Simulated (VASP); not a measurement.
# Mo (Im-3m) in VASP: notebook

Runs on Mo. Level: PBE. Tasks: elastic constants.

Program: VASP 6.6.1. These are calculated values, not measurements. Logs are shortened: lines on timing, memory, paths and dates and some standing lists are left out, and cuts for length are marked.

## Step 1: The cell of the first run

It takes space group Im-3m (No. 229, cubic). The conventional cell has a = 3.131 Å, b = 3.131 Å, c = 3.131 Å, α = 90.00°, β = 90.00°, γ = 90.00°. Within 3.6 Å of Mo (site symmetry m-3m) lie 14 Mo at 2.71 to 3.13 Å.

## Step 2: Elastic constants, PBE

The input, INCAR:

```
SYSTEM = Mo
  PREC = Accurate
  ENCUT = 600
  EDIFF = 1E-8
  ISMEAR = -1
  SIGMA = 0.15
  LREAL = .False.
  LASPH = .True.
  NELM = 80
  ALGO = Normal
  ISIF = 3
  LWAVE = .False.
  LCHARG = .False.
  GGA = PE
  NBANDS = 13
  IBRION = 6
  NFREE = 2
  POTIM = 0.015
  NSW = 1
```

The input, KPOINTS:

```
Automatic mesh
0
Gamma
  20 20 20
  0 0 0
```

The input, POSCAR:

```
Mo
1.0
   -1.5654350217      1.5654350217      1.5654350217
    1.5654350217     -1.5654350217      1.5654350217
    1.5654350217      1.5654350217     -1.5654350217
Mo
1
Direct
    0.0000000000      0.0000000000      0.0000000000
```

Potentials or basis: VASP PAW PBE potentials, release 64 (Mo_sv).

Command:

```console
> cat potpaw_PBE.64/Mo_sv/POTCAR > POTCAR
> mpirun -np 1 vasp_std > vasp.out
```

OUTCAR:

```text
SYSTEM = Mo
   PREC = Accurate
   ENCUT = 600
   EDIFF = 1E-8
   ISMEAR = -1
   LREAL = .False.
   LASPH = .True.
   NELM = 80
   ISIF = 3
   GGA = PE
   IBRION = 6
   NFREE = 2
   POTIM = 0.015
   NSW = 1

 ion  position               nearest neighbor table
   1  0.000  0.000  0.000-

  LATTYP: Found a body centered cubic cell.
 ALAT       =     3.1308700434

  Lattice vectors:

 A1 = (  -1.5654350217,   1.5654350217,   1.5654350217)
 A2 = (   1.5654350217,  -1.5654350217,   1.5654350217)
 A3 = (   1.5654350217,   1.5654350217,  -1.5654350217)

Analysis of symmetry for initial positions (statically):
=====================================================================
 Subroutine PRICEL returns:
 Original cell was already a primitive cell.

 Routine SETGRP: Setting up the symmetry group for a
 body centered cubic supercell.

 Subroutine GETGRP returns: Found 48 space group operations
 (whereof 48 operations were pure point group operations)
 out of a pool of 48 trial point group operations.

The static configuration has the point symmetry O_h .

Analysis of symmetry for dynamics (positions and initial velocities):
=====================================================================
 Subroutine PRICEL returns:
 Original cell was already a primitive cell.

 Routine SETGRP: Setting up the symmetry group for a
 body centered cubic supercell.

 Subroutine GETGRP returns: Found 48 space group operations
 (whereof 48 operations were pure point group operations)
 out of a pool of 48 trial point group operations.

The dynamic configuration has the point symmetry O_h .

 Subroutine INISYM returns: Found 48 space group operations
 (whereof 48 operations are pure point group operations),
 and found     1 'primitive' translations

----------------------------------------------------------------------------------------

                                     Primitive cell

  volume of cell :      15.3449

  direct lattice vectors                    reciprocal lattice vectors
    -1.565435022  1.565435022  1.565435022     0.000000000  0.319400035  0.319400035
     1.565435022 -1.565435022  1.565435022     0.319400035  0.000000000  0.319400035
     1.565435022  1.565435022 -1.565435022     0.319400035  0.319400035  0.000000000

  length of vectors
     2.711412994  2.711412994  2.711412994     0.451699861  0.451699861  0.451699861

  position of ions in fractional coordinates (direct lattice)
     0.000000000  0.000000000  0.000000000

  ion indices of the primitive-cell ions
   primitive index   ion index
                 1           1

----------------------------------------------------------------------------------------

 KPOINTS: Automatic mesh

Automatic generation of k-mesh.
 Grid dimensions read from file:
 generate k-points for:   20   20   20

 Generating k-lattice:

  Cartesian coordinates                     Fractional coordinates (reciprocal lattice)
     0.000000000  0.015970002  0.015970002     0.050000000  0.000000000  0.000000000
     0.015970002  0.000000000  0.015970002     0.000000000  0.050000000  0.000000000
     0.015970002  0.015970002  0.000000000     0.000000000  0.000000000  0.050000000

  Length of vectors
     0.022584993  0.022584993  0.022584993

  Shift w.r.t. Gamma in fractional coordinates (k-lattice)
     0.000000000  0.000000000  0.000000000

 Subroutine IBZKPT returns following result:
 ===========================================

 Found    256 irreducible k-points:

 Following reciprocal coordinates:
            Coordinates               Weight
  0.000000  0.000000  0.000000      1.000000
  0.050000  0.000000  0.000000     12.000000
  0.100000  0.000000  0.000000     12.000000
  0.150000  0.000000  0.000000     12.000000
  0.200000  0.000000  0.000000     12.000000
  0.250000  0.000000  0.000000     12.000000
[... 16 lines left out ...]
  0.200000  0.100000 -0.000000     48.000000
  0.250000  0.100000  0.000000     48.000000
 [... further k-points ...]
[... 30 lines left out ...]
   NUPDOWN=      -1.0000    fix difference up-down
   EMIN   =  10.00;   EMAX   =-10.00  energy-range for DOS
   EFERMI =   0.00;   METHOD = LEGACY
   ISMEAR =    -1;   SIGMA  =   0.15  broadening in eV -4-tet -1-fermi 0-gaus
   EFERMI_NEDOS =   21; number of points for ismear=-14 and -15
   IALGO  =     38    algorithm
   IMIX   =      4    mixing-type and parameters
     AMIX     =   0.40;   BMIX     =  1.00
     AMIX_MAG =   1.60;   BMIX_MAG =  1.00
  volume/ion in A,a.u.               =      15.34       103.55
  Fermi-wavevector in a.u.,A,eV,Ry     =   1.587800  3.000507 34.301769  2.521109
  Thomas-Fermi vector in A             =   2.686902
   LORBIT       =      0    0 simple, 1 ext, 2 COOP (PROOUT), +10 PAW based schemes
   GGA     = PE    functional components
   LHFCALC =     F    Hartree Fock is set to
   AEXX    =    0.0000 exact exchange contribution
   IVDW    =     0    specifies the selected vdW correction
   LEPSILON=     F    determine dielectric tensor
   LRPA    =     F    only Hartree local field effects (RPA)
 finite differences with symmetry
 non-spin polarized calculation
  energy-cutoff  :      600.00
  volume of cell :       15.34
 maximum number of plane-waves:       532
 NGX is ok and might be reduce to    24

--------------------------------------- Ionic step        1  -------------------------------------------

 number of electron      14.0000001 magnetization

 Free energy of the ion-electron system (eV)
  ---------------------------------------------------
  ext. energy  EPLUGINS =         0.00000000
  ---------------------------------------------------
  free energy    TOTEN  =       -10.94754869 eV

  energy without entropy =      -10.90033261  energy(sigma->0) =      -10.92394065

------------------------ aborting loop because EDIFF is reached ----------------------------------------

  FORCE on cell =-STRESS in cart. coord.  units (eV):
  Direction    XX          YY          ZZ          XY          YZ          ZX
  --------------------------------------------------------------------------------------
  -------------------------------------------------------------------------------------
  Total        0.8118007      0.8118007      0.8118007      0.0000000      0.0000000      0.0000000
  in kB       84.7607649     84.7607649     84.7607649      0.0000000      0.0000000      0.0000000
  external PRESSURE =      84.7607649 kB  Pullay stress =       0.0000000 kB
[... 86 lines left out ...]
  FREE ENERGIE OF THE ION-ELECTRON SYSTEM (eV)
  ---------------------------------------------------
  free  energy   TOTEN  =       -10.9297415609 eV

  energy  without entropy=      -10.8827581560  energy(sigma->0) =      -10.90624986

[... ionic steps 4 to 12 ...]

--------------------------------------- Ionic step       13  -------------------------------------------

 number of electron      14.0000001 magnetization

------------------------ aborting loop because EDIFF is reached ----------------------------------------
[... 65 lines left out ...]
--------------------------------------- Ionic step       15  -------------------------------------------

 number of electron      14.0000000 magnetization

 Free energy of the ion-electron system (eV)
  ---------------------------------------------------
  ext. energy  EPLUGINS =         0.00000000
  ---------------------------------------------------
  free energy    TOTEN  =       -10.94754832 eV

  energy without entropy =      -10.90033227  energy(sigma->0) =      -10.92394029

 E-fermi :  12.8887     XC(G=0): -13.4945

 val. band max:       12.8866440127   @ k =   0.4000   0.1000   0.1000
 cond. band min:      12.8924126132   @ k =  -0.2000   0.2000   0.1000
 fundamental gap:      0.0057686006
 Fermi energy:        12.8887373562

 k-point     1 :       0.0000    0.0000    0.0000
  band No.  band energies     occupation
      1     -48.3853      2.00000
      2     -21.6086      2.00000
      3     -21.6086      2.00000
      4     -21.6086      2.00000
      5       5.5985      2.00000
      6      11.4957      1.99981
      7      11.4957      1.99981
      8      11.4957      1.99981
      9      14.5912      0.00002
     10      14.5912      0.00002
     11      27.7534      0.00000
     12      27.7534      0.00000
     13      27.7534      0.00000
[... 354 lines left out ...]
  band No.  band energies     occupation
      1     -48.1886      2.00000
      2     -22.6175      2.00000
      3     -21.9386      2.00000
      4     -21.6683      2.00000
      5       8.1103      2.00000
      6      10.0671      2.00000
      7      11.2186      1.99997
      8      13.9591      0.00159
      9      15.1109      0.00000
     10      15.5575      0.00000
     11      27.2772      0.00000
     12      28.3989      0.00000
     13      32.5750      0.00000

 [... further k-points ...]

------------------------ aborting loop because EDIFF is reached ----------------------------------------

  FORCE on cell =-STRESS in cart. coord.  units (eV):
  Direction    XX          YY          ZZ          XY          YZ          ZX
  --------------------------------------------------------------------------------------
  -------------------------------------------------------------------------------------
  Total        0.8116969      0.8116969      0.8116969     -0.0000000      0.0000000      0.0000000
  in kB       84.7499236     84.7499236     84.7499236     -0.0000000      0.0000000      0.0000000
  external PRESSURE =      84.7499236 kB  Pullay stress =       0.0000000 kB
[... 16 lines left out ...]
  FREE ENERGIE OF THE ION-ELECTRON SYSTEM (eV)
  ---------------------------------------------------
  free  energy   TOTEN  =       -10.9475483214 eV

  energy  without entropy=      -10.9003322655  energy(sigma->0) =      -10.92394029

 INTERNAL STRAIN TENSORS FROM STRAINED CELLS
 ============================================

 INTERNAL STRAIN TENSOR FOR ION    1 for displacements in x,y,z  (eV/Angst):
          X           Y           Z          XY          YZ          ZX
  --------------------------------------------------------------------------------
  x     0.00000     0.00000    -0.00000     0.00000    -0.00000     0.00000
  y     0.00000     0.00000     0.00000     0.00000     0.00000    -0.00000
  z     0.00000    -0.00000    -0.00000     0.00000     0.00000    -0.00000

 INTERNAL STRAIN TENSORS FROM DISPLACED ATOMS
 ============================================

 INTERNAL STRAIN TENSOR FOR ION    1 for displacements in x,y,z  (eV/Angst):
          X           Y           Z          XY          YZ          ZX
  --------------------------------------------------------------------------------
  x     0.00000     0.00000     0.00000     0.00000     0.00000     0.00000
  y     0.00000     0.00000     0.00000     0.00000     0.00000     0.00000
  z     0.00000     0.00000     0.00000     0.00000     0.00000     0.00000

 Eigenvectors and eigenvalues of the dynamical matrix
 ----------------------------------------------------

   1 f  =    0.000000 THz     0.000000 2PiTHz    0.000000 cm-1     0.000000 meV
             X         Y         Z           dx          dy          dz
      0.000000  0.000000  0.000000    -0.049976   -0.998750    0.000000

   2 f  =    0.000000 THz     0.000000 2PiTHz    0.000000 cm-1     0.000000 meV
             X         Y         Z           dx          dy          dz
      0.000000  0.000000  0.000000    -0.998750    0.049976    0.000000

   3 f  =    0.000000 THz     0.000000 2PiTHz    0.000000 cm-1     0.000000 meV
             X         Y         Z           dx          dy          dz
      0.000000  0.000000  0.000000     0.000000    0.000000    1.000000

--------------------------------------------------------------------------------------------------------

 ELASTIC MODULI CONTR FROM IONIC RELAXATION (kBar)
 Direction    XX          YY          ZZ          XY          YZ          ZX
 --------------------------------------------------------------------------------
 XX           0.0000      0.0000      0.0000      0.0000      0.0000      0.0000
 YY           0.0000      0.0000      0.0000      0.0000      0.0000      0.0000
 ZZ           0.0000      0.0000      0.0000      0.0000      0.0000      0.0000
 XY           0.0000      0.0000      0.0000      0.0000      0.0000      0.0000
 YZ           0.0000      0.0000      0.0000      0.0000      0.0000      0.0000
 ZX           0.0000      0.0000      0.0000      0.0000      0.0000      0.0000
 --------------------------------------------------------------------------------

 TOTAL ELASTIC MODULI (kBar)
 Direction    XX          YY          ZZ          XY          YZ          ZX
 --------------------------------------------------------------------------------
 XX        4983.8354   1797.9278   1797.9278      0.0000      0.0000     -0.0000
 YY        1797.9278   4983.8354   1797.9278     -0.0000     -0.0000      0.0000
 ZZ        1797.9278   1797.9278   4983.8354     -0.0000      0.0000     -0.0000
 XY           0.0000     -0.0000     -0.0000   1117.6048      0.0000      0.0000
 YZ           0.0000     -0.0000      0.0000      0.0000   1117.6048      0.0000
 ZX          -0.0000      0.0000     -0.0000      0.0000      0.0000   1117.6048
 --------------------------------------------------------------------------------
```

It took 23 min on 1 thread of Intel Xeon Platinum 8488C (Sapphire Rapids), shared host; peak memory 0.89 GiB.

What came out:

```yaml
Elastic_constants_C11_C12_C44: 507, 188, 112 GPa
Voigt_bulk_modulus: 294 GPa
```

Elastic tensor in Voigt notation (GPa, in the Cartesian axes of the cell as first typed):
```
507 188 188   0   0   0
188 507 188   0   0   0
188 188 507   0   0   0
  0   0   0 112   0   0
  0   0   0   0 112   0
  0   0   0   0   0 112
```

Clamped-ion elastic tensor (GPa):
```
507 188 188   0   0   0
188 507 188   0   0   0
188 188 507   0   0   0
  0   0   0 112   0   0
  0   0   0   0 112   0
  0   0   0   0   0 112
```

On the elastic constants: the cell is under a pressure of 8.5 GPa, the mean of the first three numbers on the first "in kB" line of OUTCAR. VASP's IBRION = 6 tables leave the pressure out of the nine constants of the upper-left block (C11, C12, …, C33). This is a convention, and it matters only for a stressed cell: the moduli and the test of stability need the slopes of stress against strain, which include it. So 8.5 GPa was added to those nine, and the others, such as C44, are unchanged. That makes C11 507 GPa in place of 498, and the Voigt bulk modulus 294 GPa in place of 286. The table in the OUTCAR excerpt is as VASP printed it.

Caveat: the cell is under stress, which shifts elastic constants.

## Step 3: Elastic constants, PBE

This run uses another cell than the first one, of 15.62 Å³/atom.

The input, INCAR:

```
SYSTEM = Mo
PREC     = Accurate       ! precision mode
ENCUT    = 600            ! plane-wave cutoff, eV
EDIFF    = 1E-8           ! SCF threshold, eV
ISMEAR   = -1             ! smearing method
SIGMA    = 0.15           ! smearing width, eV
LREAL    = .False.        ! projectors in reciprocal space
LASPH    = .True.         ! aspherical terms in the spheres
NELM     = 60             ! most SCF steps
ALGO     = Normal         ! electronic algorithm
ISIF     = 3              ! what is computed and relaxed
LWAVE    = .False.        ! write WAVECAR
LCHARG   = .True.         ! write CHGCAR
GGA      = PE             ! functional
NBANDS   = 13             ! bands
IBRION   = 6              ! ionic algorithm
NFREE    = 2            
POTIM    = 0.015          ! step
NSW      = 1              ! ionic steps
```

KPOINTS is that of step 2.

The input, POSCAR:

```
Mo
1.0
   -1.5747461708      1.5747461708      1.5747461708
    1.5747461708     -1.5747461708      1.5747461708
    1.5747461708      1.5747461708     -1.5747461708
Mo
1
Direct
    0.0000000000      0.0000000000      0.0000000000
```

Potentials or basis: VASP PAW PBE potentials, release 64 (Mo_sv).

Command:

```console
> cat potpaw_PBE.64/Mo_sv/POTCAR > POTCAR
> mpirun -np 1 vasp_std > vasp.out
```

It took 27 min on 1 thread of Intel Xeon Platinum 8488C (Sapphire Rapids), shared host; peak memory 0.91 GiB.

Results (log left out):

| Property | Result |
| --- | --- |
| Elastic constants C11, C12, C44 | 478, 172, 105 GPa |
| Voigt bulk modulus | 274 GPa |

Elastic tensor in Voigt notation (GPa, in the Cartesian axes of the cell as first typed):
```
478 172 172   0   0   0
172 478 172   0   0   0
172 172 478   0   0   0
  0   0   0 105   0   0
  0   0   0   0 105   0
  0   0   0   0   0 105
```

Clamped-ion elastic tensor (GPa):
```
478 172 172   0   0   0
172 478 172   0   0   0
172 172 478   0   0   0
  0   0   0 105   0   0
  0   0   0   0 105   0
  0   0   0   0   0 105
```

On the elastic constants: here the cell is under a pressure of 3.4 GPa, so 3.4 GPa was added to the nine constants of the upper-left block (C11, C12, …, C33). That makes C11 478 GPa in place of 474, and the Voigt bulk modulus 274 GPa in place of 270.

Caveat: the cell is under stress, which shifts elastic constants.
